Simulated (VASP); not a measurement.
**MgO: single point with LDA**

MgO, a slab with vacuum:

```
Mg O
1.0
     3.12400    0.00000    0.00000
    -1.56200    2.70546    0.00000
     0.00000    0.00000   28.00000
Mg O
1 1
Direct
  0.33333 0.66667 0.50255
  0.66667 0.33333 0.49745
```

```
Program                : VASP 6.6.1
Task                   : single point
Functional             : LDA
Potentials or basis    : VASP PAW LDA potentials, release 64 (Mg, O)
Cutoff                 : 520 eV
k mesh                 : 9 × 9 × 1
Occupations            : gaussian, width 0.02 eV
Spin                   : no spin polarisation
Dipole correction      : yes
Further INCAR settings : ALGO = Normal; EDIFF = 1e-06; NBANDS = 11; NELMDL = -8
```

| Property | Result |
| --- | --- |
| Largest force | 0.588 eV/Å |
| Band gap on the k mesh | 3.47 eV, indirect (least direct gap 3.64 eV) |

Forces on the atoms (eV/Å):
```
Mg   0.000  0.000 -0.588
O    0.000  0.000  0.588
```

Levels at points of the mesh, in eV from the valence-band top:
| k point | band 2 | band 3 | band 4 | band 5 | band 6 | band 7 |
| --- | --- | --- | --- | --- | --- | --- |
| (0.00, 0.00, 0.00) | -1.19 | -0.17 | -0.17 | 3.47 | 5.35 | 5.69 |

It took 18 s on 1 thread of Intel(R) Xeon(R) 6975P-C (Granite Rapids), with other jobs on the host, peak memory 0.26 GiB.
